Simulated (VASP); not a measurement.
Runs of VASP 6.6.1 on Sc3NbO2. The structure is that of space group P6/mmm (No. 191), or close to it. The cells are those of the table. The cell was generated, and may not be a known phase.

| task | spin | cell | k mesh | cutoff (eV) | gap on the mesh (eV) | pressure (GPa) | moment (μB) |
| --- | --- | --- | --- | --- | --- | --- | --- |
| single point | off | a = 6.107, b = 6.107, c = 2.767 Å, angles 90.0, 90.0, 120.0°, 6 atoms | 6 × 6 × 14 | 520 | none | 0.4 | - |
| relaxation of cell and atoms | off | relaxed from a = 6.103, b = 6.103, c = 2.755 Å, angles 90.0, 90.0, 120.0°, 6 atoms | 3 × 3 × 6 | 600 | none | -0.2 | - |
| single point | collinear, zero start | a = 6.103, b = 6.103, c = 2.755 Å, angles 90.0, 90.0, 120.0°, 6 atoms | 6 × 6 × 4 | 520 | none | 0.7 | 0.00 |
| single point | collinear | a = 5.226, b = 5.226, c = 3.970 Å, angles 90.0, 90.0, 120.0°, 6 atoms | 6 × 6 × 4 | 520 | none | (b) | (a) |
| single point | off | a = 6.096, b = 6.096, c = 2.775 Å, angles 90.0, 90.0, 120.0°, 6 atoms | 3 × 3 × 6 | 520 | none | 0.3 | - |

Alike in all rows: level PBE; potentials or basis VASP PAW PBE potentials, release 64 (Sc_sv, Nb_sv, O); smearing gaussian 0.1 eV.

Q: Estimate the missing entries.

A: (a) 0.32; (b) -6.9.

Caveats: some runs use coarse meshes; a moment this small can come from the mesh or the smearing (at least some runs).

A k mesh can miss the band edges, and the runs leave out spin-orbit coupling on Nb.

A gap of «none» marks levels without a gap at the run's occupations.

Wall time of the runs with 6 atoms in the input: PBE cell relaxation, 2.5 min; PBE single point (4 runs), 59 s to 4.7 min each. They ran on one MPI rank of Intel Xeon 8481C. Launch command: `mpirun -np 1 vasp_std > vasp.out`. Each time covers all that its run computed. The hosts were shared, so the times are rough.
